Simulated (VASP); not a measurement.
Cs4GaSn3I12, 40 atoms in the cell. The cell holds a repeated cell, 40 atoms: a = 12.314 Å, b = 12.314 Å, c = 12.314 Å, α = 90.00°, β = 90.00°, γ = 90.00°. 

```yaml
Program: VASP 6.6.1
Task: relaxation of the atoms
Functional: PBEsol
Potentials_or_basis: VASP PAW PBE potentials, release 64 (Cs_sv, Ga_d, Sn_d, I)
Cutoff: 450 eV
k_mesh: 1 × 1 × 1, shifted
Occupations: fermi-dirac, width 0.05 eV
Spin: no spin polarisation
Dipole_correction: no
Further_INCAR_settings: LREAL = Auto; ALGO = Normal; EDIFF = 1e-07; ISYM = -1; IBRION = 2; EDIFFG = -0.03; NSW = 100
```

Potentials or basis: VASP PAW PBE potentials, release 64 (Cs_sv, Ga_d, Sn_d, I).

The run is started by

```console
$ cat potpaw_PBE.64/Cs_sv/POTCAR potpaw_PBE.64/Ga_d/POTCAR potpaw_PBE.64/Sn_d/POTCAR potpaw_PBE.64/I/POTCAR > POTCAR
$ mpirun -np 4 vasp_std > vasp.out
```

Hardware: 4 MPI ranks on Intel(R) Xeon(R) Platinum 8559C (Emerald Rapids), on a shared host.

Problem. Estimate the wall time of this run.

Solution. It took 20 min on 4 MPI ranks on Intel(R) Xeon(R) Platinum 8559C (Emerald Rapids), on a shared host, peak memory 0.6 GiB a rank. Counts: scf iterations 83, k points 1, ion steps 7.
